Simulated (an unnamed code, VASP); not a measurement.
**Two plane-wave programs on Os**

```
CELL_PARAMETERS angstrom
0.00000 1.91592 1.91592
1.91592 0.00000 1.91592
1.91592 1.91592 0.00000
ATOMIC_POSITIONS crystal
Os 0.00000 0.00000 0.00000
```

Alike in both runs: functional r2SCAN; k mesh 18 × 18 × 18; occupations gaussian, width 0.1 eV; no spin polarisation.

The unnamed code relaxed the structure, and its values are those at the end. VASP's run is a single point on that final structure, the one shown.

```csv
,VASP,unnamed code
version,VASP 6.6.1,unnamed code
potentials or method,"VASP PAW PBE potentials, release 64 (Os)","scalar-relativistic, plane waves, PAW"
plane-wave cutoff (eV),520,500
valence electrons in the cell,8,16
```

VASP gave:

```
gap on the k mesh at the Fermi level (eV) : none
pressure (GPa)                            : 1.0
```

**Question.** Which values does the unnamed code return?

**Answer.** gap on the k mesh at the Fermi level (eV): none; pressure (GPa): 0.0.

VASP's potentials were made for PBE, not for r2SCAN. A gap of «none» marks a metal or a gap that the smearing closes. The functional is the same, so the differences come from potentials, cutoffs and numerics. VASP's potentials hold 8 valence electrons a cell and the unnamed code's 16, so a difference there can come from the potentials and not from the codes.

Neither program's run includes spin-orbit coupling.
